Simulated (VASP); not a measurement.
# Ru (P6_3/mmc) in VASP: further runs, part 2 of 2

VASP 6.6.1. Earlier steps stand in the parts before.

## Step 3: Single point, PBEsol (strain +0.030 along x and y, +0.030 along z)

INCAR reads:

```
ALGO = Fast
EDIFF = 1E-6
ENCUT = 520
GGA = PS
ISIF = 2
ISMEAR = 0
LASPH = T
LCHARG = F
LREAL = F
LWAVE = F
NBANDS = 21
NELM = 80
PREC = Accurate
SIGMA = 0.15
```

KPOINTS reads:

```
k-points
0
Gamma
  21 21 12
```

POSCAR reads:

```
Ru
1.0
    2.7869733142      0.0000000000      0.0000000000
   -1.3934866571      2.4135896898      0.0000000000
    0.0000000000      0.0000000000      4.4103570000
Ru
2
Direct
    0.3333333333      0.6666666667      0.2500000000
    0.6666666667      0.3333333333      0.7500000000
```

Potentials or basis: VASP PAW PBE potentials, release 64 (Ru_pv).

Command:

```console
cat potpaw_PBE.64/Ru_pv/POTCAR > POTCAR
mpirun -np 1 vasp_std > vasp.out
```

OUTCAR:

```text
EDIFF = 1E-6
   ENCUT = 520
   GGA = PS
   ISIF = 2
   ISMEAR = 0
   LASPH = T
   LREAL = F
   NELM = 80
   PREC = Accurate

 ion  position               nearest neighbor table
   1  0.333  0.667  0.250-   2 2.73   2 2.73   2 2.73   2 2.73   2 2.73   2 2.73
   2  0.667  0.333  0.750-   1 2.73   1 2.73   1 2.73   1 2.73   1 2.73   1 2.73

  LATTYP: Found a hexagonal cell.
 ALAT       =     2.7869733142
 C/A-ratio  =     1.5824898565

  Lattice vectors:

 A1 = (   2.7869733142,   0.0000000000,   0.0000000000)
 A2 = (  -1.3934866571,   2.4135896898,   0.0000000000)
 A3 = (   0.0000000000,   0.0000000000,   4.4103570000)

Analysis of symmetry for initial positions (statically):
=====================================================================
 Subroutine PRICEL returns:
 Original cell was already a primitive cell.

 Routine SETGRP: Setting up the symmetry group for a
 hexagonal supercell.

 Subroutine GETGRP returns: Found 24 space group operations
 (whereof 12 operations were pure point group operations)
 out of a pool of 24 trial point group operations.

The static configuration has the point symmetry D_3d.
 The point group associated with its full space group is D_6h.

Analysis of symmetry for dynamics (positions and initial velocities):
=====================================================================
 Subroutine PRICEL returns:
 Original cell was already a primitive cell.

 Routine SETGRP: Setting up the symmetry group for a
 hexagonal supercell.

 Subroutine GETGRP returns: Found 24 space group operations
 (whereof 12 operations were pure point group operations)
 out of a pool of 24 trial point group operations.

The dynamic configuration has the point symmetry D_3d.
 The point group associated with its full space group is D_6h.

 Subroutine INISYM returns: Found 24 space group operations
 (whereof 12 operations are pure point group operations),
 and found     1 'primitive' translations

----------------------------------------------------------------------------------------

                                     Primitive cell

  volume of cell :      29.6668

  direct lattice vectors                    reciprocal lattice vectors
     2.786973314  0.000000000  0.000000000     0.358812191  0.207160315  0.000000000
    -1.393486657  2.413589690  0.000000000     0.000000000  0.414320630  0.000000000
     0.000000000  0.000000000  4.410357000     0.000000000  0.000000000  0.226739015

  length of vectors
     2.786973314  2.786973314  4.410357000     0.414320630  0.414320630  0.226739015

  position of ions in fractional coordinates (direct lattice)
     0.333333333  0.666666667  0.250000000
     0.666666667  0.333333333  0.750000000

  ion indices of the primitive-cell ions
   primitive index   ion index
                 1           1
                 2           2

----------------------------------------------------------------------------------------

 KPOINTS: k-points

Automatic generation of k-mesh.
 Grid dimensions read from file:
 generate k-points for:   21   21   12

 Generating k-lattice:

  Cartesian coordinates                     Fractional coordinates (reciprocal lattice)
     0.017086295  0.009864777  0.000000000     0.047619048  0.000000000  0.000000000
     0.000000000  0.019729554  0.000000000     0.000000000  0.047619048  0.000000000
     0.000000000  0.000000000  0.018894918     0.000000000  0.000000000  0.083333333

  Length of vectors
     0.019729554  0.019729554  0.018894918

  Shift w.r.t. Gamma in fractional coordinates (k-lattice)
     0.000000000  0.000000000  0.000000000

 Subroutine IBZKPT returns following result:
 ===========================================

 Found    336 irreducible k-points:

 Following reciprocal coordinates:
            Coordinates               Weight
  0.000000  0.000000  0.000000      1.000000
  0.047619 -0.000000  0.000000      6.000000
  0.095238  0.000000  0.000000      6.000000
  0.142857  0.000000  0.000000      6.000000
  0.190476  0.000000  0.000000      6.000000
  0.238095  0.000000  0.000000      6.000000
[... 16 lines left out ...]
  0.142857  0.095238  0.000000     12.000000
  0.190476  0.095238  0.000000     12.000000
 [... further k-points ...]
   k-points           NKPTS =    336   k-points in BZ     NKDIM =    336   number of bands    NBANDS=     21
   number of dos      NEDOS =    301   number of ions     NIONS =      2
   total plane-waves  NPLWV =  20736
   dimension x,y,z NGX =    24 NGY =   24 NGZ =   36
   dimension x,y,z NGXF=    48 NGYF=   48 NGZF=   72
   ions per type =               2
   NGX,Y,Z   is equivalent  to a cutoff of  14.32, 14.32, 13.57 a.u.
   NGXF,Y,Z  is equivalent  to a cutoff of  28.63, 28.63, 27.14 a.u.
 SYSTEM =  unknown system
   PREC   = accura    normal or accurate (medium, high low for compatibility)
   ISTART =      0    job   : 0-new  1-cont  2-samecut
   ICHARG =      2    charge: 1-file 2-atom 10-const
   ISPIN  =      1    spin polarized calculation?
   LNONCOLLINEAR =      F non collinear calculations
   LSORBIT =      F    spin-orbit coupling
   LASPH  =      T    aspherical Exc in radial PAW
   ENCUT  =  520.0 eV  38.22 Ry    6.18 a.u.   5.18  5.18  8.20*2*pi/ulx,y,z
   NELM   =     80;   NELMIN=  2; NELMDL= -5     # of ELM steps
   EDIFF  = 0.1E-05   stopping-criterion for ELM
   LREAL  =      F    real-space projection
   EDIFFG = 0.1E-04   stopping-criterion for IOM
   NSW    =      0    number of steps for IOM
   IBRION =     -1    ionic relax: 0-MD 1-quasi-New 2-CG
   NFREE  =      0    steps in history (QN), initial steepest desc. (CG)
   ISIF   =      2    stress and relaxation
   ISYM   =      2    0-nonsym 1-usesym 2-fastsym
   POTIM  = 0.5000    time-step for ionic-motion
   TEBEG  =    0.0;   TEEND  =   0.0 temperature during run
   PSTRESS=    0.0 pullay stress
   NELECT =      28.0000    total number of electrons
   NUPDOWN=      -1.0000    fix difference up-down
   EMIN   =  10.00;   EMAX   =-10.00  energy-range for DOS
   EFERMI =   0.00;   METHOD = LEGACY
   ISMEAR =     0;   SIGMA  =   0.15  broadening in eV -4-tet -1-fermi 0-gaus
   EFERMI_NEDOS =   21; number of points for ismear=-14 and -15
   IALGO  =     68    algorithm
   IMIX   =      4    mixing-type and parameters
     AMIX     =   0.40;   BMIX     =  1.00
     AMIX_MAG =   1.60;   BMIX_MAG =  1.00
  volume/ion in A,a.u.               =      14.83       100.10
  Fermi-wavevector in a.u.,A,eV,Ry     =   1.605847  3.034611 35.085952  2.578745
  Thomas-Fermi vector in A             =   2.702128
   LORBIT       =      0    0 simple, 1 ext, 2 COOP (PROOUT), +10 PAW based schemes
   GGA     = PS    functional components
   LHFCALC =     F    Hartree Fock is set to
   AEXX    =    0.0000 exact exchange contribution
   IVDW    =     0    specifies the selected vdW correction
   LEPSILON=     F    determine dielectric tensor
   LRPA    =     F    only Hartree local field effects (RPA)
 non-spin polarized calculation
 RMM-DIIS sequential band-by-band and
 Gauss-broadening in eV      SIGMA  =   0.15
  energy-cutoff  :      520.00
  volume of cell :       29.67
 maximum number of plane-waves:       811
 NGX is ok and might be reduce to    24

 number of electron      27.9999999 magnetization

 Free energy of the ion-electron system (eV)
  ---------------------------------------------------
  ext. energy  EPLUGINS =         0.00000000
  ---------------------------------------------------
  free energy    TOTEN  =       -20.04882378 eV

  energy without entropy =      -20.02677956  energy(sigma->0) =      -20.03780167

 E-fermi :  11.1534     XC(G=0): -13.7394

 val. band max:       11.1520871107   @ k =   0.2857   0.0000   0.0833
 cond. band min:      11.1551168494   @ k =   0.1905   0.0952   0.0000
 fundamental gap:      0.0030297387
 Fermi energy:        11.1534485440

 k-point     1 :       0.0000    0.0000    0.0000
  band No.  band energies     occupation
      1     -32.1487      2.00000
      2     -31.4496      2.00000
      3     -31.4496      2.00000
      4     -31.3201      2.00000
      5     -31.3201      2.00000
      6     -31.2929      2.00000
[... 13 lines left out ...]
     20      21.5408      0.00000
     21      21.5494      0.00000
[... 529 lines left out ...]
 k-point    24 :       0.1905    0.0952    0.0000
  band No.  band energies     occupation
      1     -32.0017      2.00000
      2     -31.7063      2.00000
      3     -31.6340      2.00000
      4     -31.5153      2.00000
      5     -31.3819      2.00000
      6     -31.3689      2.00000
[... 13 lines left out ...]
     20      21.5431      0.00000
     21      24.7160      0.00000

 [... further k-points ...]

------------------------ aborting loop because EDIFF is reached ----------------------------------------

  FORCE on cell =-STRESS in cart. coord.  units (eV):
  Direction    XX          YY          ZZ          XY          YZ          ZX
  --------------------------------------------------------------------------------------
  -------------------------------------------------------------------------------------
  Total       -5.1853022     -5.1853022     -5.6854821      0.0000000      0.0000000      0.0000000
  in kB     -280.0365130   -280.0365130   -307.0491369      0.0000000      0.0000000      0.0000000
  external PRESSURE =    -289.0407209 kB  Pullay stress =       0.0000000 kB

 VOLUME and BASIS-vectors are now :
 -----------------------------------------------------------------------------
  energy-cutoff  :      520.00
  volume of cell :       29.67
      direct lattice vectors                 reciprocal lattice vectors
     2.786973314  0.000000000  0.000000000     0.358812191  0.207160315  0.000000000
    -1.393486657  2.413589690  0.000000000     0.000000000  0.414320630  0.000000000
     0.000000000  0.000000000  4.410357000     0.000000000  0.000000000  0.226739015

 POSITION                                       TOTAL-FORCE (eV/Angst)
 -----------------------------------------------------------------------------------
     -0.00000      1.60906      1.10259        -0.000000      0.000000      0.000000
      1.39349      0.80453      3.30777         0.000000     -0.000000      0.000000
 -----------------------------------------------------------------------------------
    total drift:                               -0.000000      0.000000     -0.000000

  FREE ENERGIE OF THE ION-ELECTRON SYSTEM (eV)
  ---------------------------------------------------
  free  energy   TOTEN  =       -20.0488237833 eV

  energy  without entropy=      -20.0267795637  energy(sigma->0) =      -20.03780167
```

stdout:

```text
POSCAR found type information on POSCAR Ru
 POSCAR found :  1 types and       2 ions
 scaLAPACK will be used
 -----------------------------------------------------------------------------
|                                                                             |
|                                                                             |
|     You enforced a specific xc type in the INCAR file but a different       |
|     I HOPE YOU KNOW WHAT YOU ARE DOING!                                     |
|                                                                             |
 -----------------------------------------------------------------------------

 LDA part: xc-table for (Slater+PW92), standard interpolation
 POSCAR, INCAR and KPOINTS ok, starting setup
 FFT: planning ... GRIDC
 FFT: planning ... GRID_SOFT
 FFT: planning ... GRID
 WAVECAR not read
 entering main loop
WARNING in EDDRMM: call to ZHEGV failed, returncode =   8  4     20
```

Run time: 2.7 min. Hardware: 1 thread of Intel Xeon Platinum 8259CL at 2.50GHz (Skylake/Cascade Lake), shared host; peak memory 0.28 GiB.

What came out:

```
Free energy            : -20.0488 eV
Pressure               : -28.9 GPa
Band gap on the k mesh : zero (bands 14 and 15 overlap by 2.76 eV)
```

Levels at points of the mesh, in eV from the Fermi level:
| k point | band 10 | band 11 | band 12 | band 13 | band 14 | band 15 | band 16 | band 17 | band 18 | band 19 |
| --- | --- | --- | --- | --- | --- | --- | --- | --- | --- | --- |
| (0.00, 0.00, 0.00) | -2.28 | -2.14 | -1.69 | -1.69 | -1.23 | -1.23 | 1.03 | 1.03 | 1.16 | 9.22 |
| (0.00, 0.00, 0.50) | -2.46 | -2.43 | -2.43 | -2.43 | -2.43 | 0.46 | 0.46 | 0.46 | 0.46 | 10.39 |

Caveat: the cell differs from its parent crystal (strain +0.030 along x and y, +0.030 along z); the cell stands under tension; the PAW data sets were made with another functional, which shifts forces and pressure a little.
